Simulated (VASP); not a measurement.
# PtS2 in VASP: notebook

Runs on PtS2. Level: PBE+D3(BJ). Tasks: single point, relaxation of the atoms.

Program: VASP 6.6.1. These are calculated values, not measurements. Logs are shortened: lines on timing, memory, paths and dates and some standing lists are left out, and cuts for length are marked.

### Step 1. The cell of the first run

The cell holds a slab with vacuum, 3 atoms: a = 3.543 Å, b = 3.543 Å, c = 20.519 Å, α = 90.00°, β = 90.00°, γ = 120.00°.

### Step 2. Single point, PBE+D3(BJ)

INCAR reads:

```
  ALGO = Normal
  DIPOL = 0.5 0.5 0.500
  EDIFF = 1E-7
  ENCUT = 520
  GGA = PE
  IDIPOL = 3
  ISIF = 2
  ISMEAR = 0
  IVDW = 12
  LASPH = True
  LCHARG = False
  LDIPOL = True
  LREAL = False
  LWAVE = False
  NBANDS = 18
  NELM = 80
  PREC = Accurate
  SIGMA = 0.05
```

KPOINTS reads:

```
k-points
0
Gamma
  12 12 1
```

POSCAR reads:

```
PtS2
1.0
    3.5431994800      0.0000000000      0.0000000000
   -1.7715997400      3.0685007600      0.0000000000
    0.0000000000      0.0000000000     20.5193998384
S Pt
2 1
Direct
    0.6666666700      0.3333333300      0.4386093195
    0.3333333300      0.6666666700      0.5613906805
    0.0000000000      0.0000000000      0.5000000000
```

Potentials or basis: VASP PAW PBE potentials, release 64 (S, Pt).

Run with:

```
cat potpaw_PBE.64/S/POTCAR potpaw_PBE.64/Pt/POTCAR > POTCAR
mpirun -np 1 vasp_std > vasp.out
```

OUTCAR:

```text
EDIFF = 1E-7
   ENCUT = 520
   GGA = PE
   ISIF = 2
   ISMEAR = 0
   IVDW = 12
   LASPH = True
   LREAL = False
   NELM = 80
   PREC = Accurate
 IVDW          = 12

 ion  position               nearest neighbor table
   1  0.667  0.333  0.439-   3 2.40   3 2.40   3 2.40
   2  0.333  0.667  0.561-   3 2.40   3 2.40   3 2.40
   3  0.000  0.000  0.500-   1 2.40   2 2.40   2 2.40   1 2.40   1 2.40   2 2.40

  LATTYP: Found a hexagonal cell.
 ALAT       =     3.5431994800
 C/A-ratio  =     5.7912064941

  Lattice vectors:

 A1 = (   3.5431994800,   0.0000000000,   0.0000000000)
 A2 = (  -1.7715997400,   3.0685007600,   0.0000000000)
 A3 = (   0.0000000000,   0.0000000000,  20.5193998384)

Analysis of symmetry for initial positions (statically):
=====================================================================
 Subroutine PRICEL returns:
 Original cell was already a primitive cell.

 Routine SETGRP: Setting up the symmetry group for a
 hexagonal supercell.

 Subroutine GETGRP returns: Found 12 space group operations
 (whereof 12 operations were pure point group operations)
 out of a pool of 24 trial point group operations.

The static configuration has the point symmetry D_3d.

Analysis of symmetry for dynamics (positions and initial velocities):
=====================================================================
 Subroutine PRICEL returns:
 Original cell was already a primitive cell.

 Routine SETGRP: Setting up the symmetry group for a
 hexagonal supercell.

 Subroutine GETGRP returns: Found 12 space group operations
 (whereof 12 operations were pure point group operations)
 out of a pool of 24 trial point group operations.

The dynamic configuration has the point symmetry D_3d.

 Subroutine INISYM returns: Found 12 space group operations
 (whereof 12 operations are pure point group operations),
 and found     1 'primitive' translations

----------------------------------------------------------------------------------------

                                     Primitive cell

  volume of cell :     223.0933

  direct lattice vectors                    reciprocal lattice vectors
     3.543199480  0.000000000  0.000000000     0.282230793  0.162946024  0.000000000
    -1.771599740  3.068500760  0.000000000     0.000000000  0.325892049  0.000000000
     0.000000000  0.000000000 20.519399838     0.000000000  0.000000000  0.048734369

  length of vectors
     3.543199480  3.543199480 20.519399838     0.325892049  0.325892049  0.048734369

  position of ions in fractional coordinates (direct lattice)
     0.666666670  0.333333330  0.438609320
     0.333333330  0.666666670  0.561390680
     0.000000000  0.000000000  0.500000000

  ion indices of the primitive-cell ions
   primitive index   ion index
                 1           1
                 2           2
                 3           3

----------------------------------------------------------------------------------------

 KPOINTS: k-points

Automatic generation of k-mesh.
 Grid dimensions read from file:
 generate k-points for:   12   12    1

 Generating k-lattice:

  Cartesian coordinates                     Fractional coordinates (reciprocal lattice)
     0.023519233  0.013578835  0.000000000     0.083333333  0.000000000  0.000000000
     0.000000000  0.027157671  0.000000000     0.000000000  0.083333333  0.000000000
     0.000000000  0.000000000  0.048734369     0.000000000  0.000000000  1.000000000

  Length of vectors
     0.027157671  0.027157671  0.048734369

  Shift w.r.t. Gamma in fractional coordinates (k-lattice)
     0.000000000  0.000000000  0.000000000

 Subroutine IBZKPT returns following result:
 ===========================================

 Found     19 irreducible k-points:

 Following reciprocal coordinates:
            Coordinates               Weight
  0.000000  0.000000  0.000000      1.000000
  0.083333  0.000000  0.000000      6.000000
  0.166667  0.000000  0.000000      6.000000
  0.250000  0.000000  0.000000      6.000000
  0.333333  0.000000  0.000000      6.000000
  0.416667  0.000000  0.000000      6.000000
[... 11 lines left out ...]
  0.333333  0.250000  0.000000     12.000000
  0.333333  0.333333  0.000000      2.000000
   k-points           NKPTS =     19   k-points in BZ     NKDIM =     19   number of bands    NBANDS=     18
   number of dos      NEDOS =    301   number of ions     NIONS =      3
   total plane-waves  NPLWV = 125440
   dimension x,y,z NGX =    28 NGY =   28 NGZ =  160
   dimension x,y,z NGXF=    56 NGYF=   56 NGZF=  320
   ions per type =               2   1
   NGX,Y,Z   is equivalent  to a cutoff of  13.14, 13.14, 12.96 a.u.
   NGXF,Y,Z  is equivalent  to a cutoff of  26.28, 26.28, 25.93 a.u.
 SYSTEM =  unknown system
   PREC   = accura    normal or accurate (medium, high low for compatibility)
   ISTART =      0    job   : 0-new  1-cont  2-samecut
   ICHARG =      2    charge: 1-file 2-atom 10-const
   ISPIN  =      1    spin polarized calculation?
   LNONCOLLINEAR =      F non collinear calculations
   LSORBIT =      F    spin-orbit coupling
   LASPH  =      T    aspherical Exc in radial PAW
   ENCUT  =  520.0 eV  38.22 Ry    6.18 a.u.   6.59  6.59 38.15*2*pi/ulx,y,z
   NELM   =     80;   NELMIN=  2; NELMDL= -5     # of ELM steps
   EDIFF  = 0.1E-06   stopping-criterion for ELM
   LREAL  =      F    real-space projection
   EDIFFG = 0.1E-05   stopping-criterion for IOM
   NSW    =      0    number of steps for IOM
   IBRION =     -1    ionic relax: 0-MD 1-quasi-New 2-CG
   NFREE  =      0    steps in history (QN), initial steepest desc. (CG)
   ISIF   =      2    stress and relaxation
   ISYM   =      2    0-nonsym 1-usesym 2-fastsym
   POTIM  = 0.5000    time-step for ionic-motion
   TEBEG  =    0.0;   TEEND  =   0.0 temperature during run
   PSTRESS=    0.0 pullay stress
   NELECT =      22.0000    total number of electrons
   NUPDOWN=      -1.0000    fix difference up-down
   EMIN   =  10.00;   EMAX   =-10.00  energy-range for DOS
   EFERMI =   0.00;   METHOD = LEGACY
   ISMEAR =     0;   SIGMA  =   0.05  broadening in eV -4-tet -1-fermi 0-gaus
   EFERMI_NEDOS =   21; number of points for ismear=-14 and -15
   IALGO  =     38    algorithm
   IMIX   =      4    mixing-type and parameters
     AMIX     =   0.40;   BMIX     =  1.00
     AMIX_MAG =   1.60;   BMIX_MAG =  1.00
  volume/ion in A,a.u.               =      74.36       501.84
  Fermi-wavevector in a.u.,A,eV,Ry     =   0.756345  1.429286  7.783329  0.572059
  Thomas-Fermi vector in A             =   1.854445
   LORBIT       =      0    0 simple, 1 ext, 2 COOP (PROOUT), +10 PAW based schemes
   GGA     = PE    functional components
   LHFCALC =     F    Hartree Fock is set to
   AEXX    =    0.0000 exact exchange contribution
   IVDW    =    12    specifies the selected vdW correction
   LEPSILON=     F    determine dielectric tensor
   LRPA    =     F    only Hartree local field effects (RPA)
 non-spin polarized calculation
 Gauss-broadening in eV      SIGMA  =   0.05
  energy-cutoff  :      520.00
  volume of cell :      223.09
 maximum number of plane-waves:      6077
 NGX is ok and might be reduce to    28

 number of electron      21.9999998 magnetization

 dipolmoment           0.000000      0.000000     -0.000000 electrons x Angstroem

 Free energy of the ion-electron system (eV)
  ---------------------------------------------------
  ext. energy  EPLUGINS =         0.00000000
  ---------------------------------------------------
  free energy    TOTEN  =       -15.45035145 eV

  energy without entropy =      -15.45035145  energy(sigma->0) =      -15.45035145

 E-fermi :  -3.1044     XC(G=0):  -3.2115

 val. band max:       -3.3483415132   @ k =   0.0833   0.0833   0.0000
 cond. band min:      -1.5400351222   @ k =   0.2500   0.0000   0.0000
 fundamental gap:      1.8083063909
 Fermi energy:        -3.1044017891

 k-point     1 :       0.0000    0.0000    0.0000
  band No.  band energies     occupation
      1     -17.2700      2.00000
      2     -15.1661      2.00000
      3      -8.7473      2.00000
      4      -8.7473      2.00000
      5      -8.5606      2.00000
      6      -6.1513      2.00000
[... 10 lines left out ...]
     17       3.1202      0.00000
     18       4.0636      0.00000

 k-point     2 :       0.0833    0.0000    0.0000
  band No.  band energies     occupation
      1     -17.1838      2.00000
      2     -15.1811      2.00000
      3      -8.7477      2.00000
      4      -8.6946      2.00000
      5      -8.4789      2.00000
      6      -6.2839      2.00000
[... 10 lines left out ...]
     17       3.3102      0.00000
     18       4.1899      0.00000

 k-point     3 :       0.1667    0.0000    0.0000
  band No.  band energies     occupation
      1     -16.9359      2.00000
      2     -15.2226      2.00000
      3      -8.7272      2.00000
      4      -8.5554      2.00000
      5      -8.2459      2.00000
      6      -6.7294      2.00000
[... 10 lines left out ...]
     17       3.7139      0.00000
     18       4.3889      0.00000

 k-point     4 :       0.2500    0.0000    0.0000
  band No.  band energies     occupation
      1     -16.5625      2.00000
      2     -15.2792      2.00000
      3      -8.6740      2.00000
      4      -8.3889      2.00000
      5      -7.9626      2.00000
      6      -7.3484      2.00000
[... 10 lines left out ...]
     17       4.2398      0.00000
     18       4.9000      0.00000

 k-point     5 :       0.3333    0.0000    0.0000
  band No.  band energies     occupation
      1     -16.1387      2.00000
      2     -15.3288      2.00000
      3      -8.8683      2.00000
      4      -8.2754      2.00000
      5      -7.9897      2.00000
      6      -7.2754      2.00000
[... 10 lines left out ...]
     17       4.5347      0.00000
     18       5.0822      0.00000

 k-point     6 :       0.4167    0.0000    0.0000
  band No.  band energies     occupation
      1     -15.8021      2.00000
      2     -15.3362      2.00000
      3      -9.3853      2.00000
      4      -8.2384      2.00000
      5      -7.7024      2.00000
      6      -7.0246      2.00000
[... 10 lines left out ...]
     17       5.1132      0.00000
     18       5.9909      0.00000

 k-point     7 :       0.5000    0.0000    0.0000
  band No.  band energies     occupation
      1     -15.6900      2.00000
      2     -15.3109      2.00000
      3      -9.6185      2.00000
      4      -8.2348      2.00000
      5      -7.3728      2.00000
      6      -7.1153      2.00000
[... 10 lines left out ...]
     17       5.7835      0.00000
     18       6.3447      0.00000

 k-point     8 :       0.0833    0.0833    0.0000
  band No.  band energies     occupation
      1     -17.0166      2.00000
      2     -15.2094      2.00000
      3      -8.7316      2.00000
      4      -8.6037      2.00000
      5      -8.3226      2.00000
      6      -6.4708      2.00000
[... 10 lines left out ...]
     17       3.8871      0.00000
     18       4.2731      0.00000
[... 124 lines left out ...]
     17       5.3284      0.00000
     18       5.4918      0.00000

 k-point    15 :       0.3333    0.1667    0.0000
  band No.  band energies     occupation
      1     -15.6576      2.00000
      2     -15.3654      2.00000
      3      -9.1277      2.00000
      4      -8.3606      2.00000
      5      -7.6008      2.00000
      6      -6.9505      2.00000
[... 10 lines left out ...]
     17       5.5471      0.00000
     18       6.1985      0.00000

 k-point    16 :       0.4167    0.1667    0.0000
  band No.  band energies     occupation
      1     -15.5626      2.00000
      2     -15.3386      2.00000
      3      -9.3128      2.00000
      4      -8.3628      2.00000
      5      -7.4449      2.00000
      6      -6.9086      2.00000
[... 10 lines left out ...]
     17       5.7797      0.00000
     18       6.0022      0.00000

 k-point    17 :       0.2500    0.2500    0.0000
  band No.  band energies     occupation
      1     -15.6441      2.00000
      2     -15.3860      2.00000
      3      -8.8651      2.00000
      4      -8.3607      2.00000
      5      -7.8126      2.00000
      6      -7.0663      2.00000
[... 10 lines left out ...]
     17       6.1093      0.00000
     18       6.2018      0.00000

 k-point    18 :       0.3333    0.2500    0.0000
  band No.  band energies     occupation
      1     -15.4647      2.00000
      2     -15.3779      2.00000
      3      -8.9504      2.00000
      4      -8.4010      2.00000
      5      -7.9259      2.00000
      6      -6.8712      2.00000
[... 10 lines left out ...]
     17       6.0850      0.00000
     18       6.5152      0.00000

 k-point    19 :       0.3333    0.3333    0.0000
  band No.  band energies     occupation
      1     -15.3870      2.00000
      2     -15.3870      2.00000
      3      -8.6126      2.00000
      4      -8.4177      2.00000
      5      -8.4177      2.00000
      6      -6.7610      2.00000
[... 10 lines left out ...]
     17       6.1344      0.00000
     18       6.2669      0.00000

------------------------ aborting loop because EDIFF is reached ----------------------------------------

 vacuum level on the upper side and lower side of the slab       (xc-potential included)        -0.080        -0.080

 Edisp (eV)   -0.82496

 E8    (eV) :    -0.3550

  FORCE on cell =-STRESS in cart. coord.  units (eV):
  Direction    XX          YY          ZZ          XY          YZ          ZX
  --------------------------------------------------------------------------------------
  -------------------------------------------------------------------------------------
  Total      -0.68912    -0.68912    -0.72925    -0.00000     0.00000     0.00000
  in kB      -4.94901    -4.94901    -5.23725    -0.00000     0.00000     0.00000
  external pressure =       -5.05 kB  Pullay stress =        0.00 kB

 VOLUME and BASIS-vectors are now :
 -----------------------------------------------------------------------------
  energy-cutoff  :      520.00
  volume of cell :      223.09
      direct lattice vectors                 reciprocal lattice vectors
     3.543199480  0.000000000  0.000000000     0.282230793  0.162946024  0.000000000
    -1.771599740  3.068500760  0.000000000     0.000000000  0.325892049  0.000000000
     0.000000000  0.000000000 20.519399838     0.000000000  0.000000000  0.048734369

 POSITION                                       TOTAL-FORCE (eV/Angst)
 -----------------------------------------------------------------------------------
      1.77160      1.02283      9.00000         0.000000     -0.000000      0.276899
     -0.00000      2.04567     11.51940        -0.000000      0.000000     -0.276899
      0.00000      0.00000     10.25970        -0.000000      0.000000      0.000000
 -----------------------------------------------------------------------------------
    total drift:                               -0.000000      0.000000     -0.000000

  FREE ENERGIE OF THE ION-ELECTRON SYSTEM (eV)
  ---------------------------------------------------
  free  energy   TOTEN  =       -16.2753143574 eV

  energy  without entropy=      -16.2753143574  energy(sigma->0) =      -16.27531436

 vacuum level on the upper side and lower side of the slab         2.916         2.916
```

It took 74 s on 1 thread of Intel Xeon 6975P-C (Granite Rapids), shared host; peak memory 0.37 GiB.

Results:

| Quantity | Value |
| --- | --- |
| Free energy | -16.2753 eV |
| Largest force | 0.277 eV/Å |
| Band gap on the k mesh | 1.81 eV (least direct gap 1.96 eV) |
| Dispersion energy per atom | -0.275 eV |

Forces in eV/Å, atoms in the order of the input:
```
S    0.000  0.000  0.277
S    0.000  0.000 -0.277
Pt   0.000  0.000  0.000
```

Levels at points of the mesh, in eV from the valence-band top:
| k point | band 9 | band 10 | band 11 | band 12 | band 13 | band 14 |
| --- | --- | --- | --- | --- | --- | --- |
| (0.00, 0.00, 0.00) | -0.70 | -0.19 | -0.19 | 3.19 | 3.19 | 5.41 |
| (0.50, 0.00, 0.00) | -1.87 | -1.63 | -1.43 | 2.86 | 2.97 | 5.50 |

Caveat: spin-orbit coupling is left out, which moves the levels of the heavy elements.

(Part 1 of 2 ends here.)
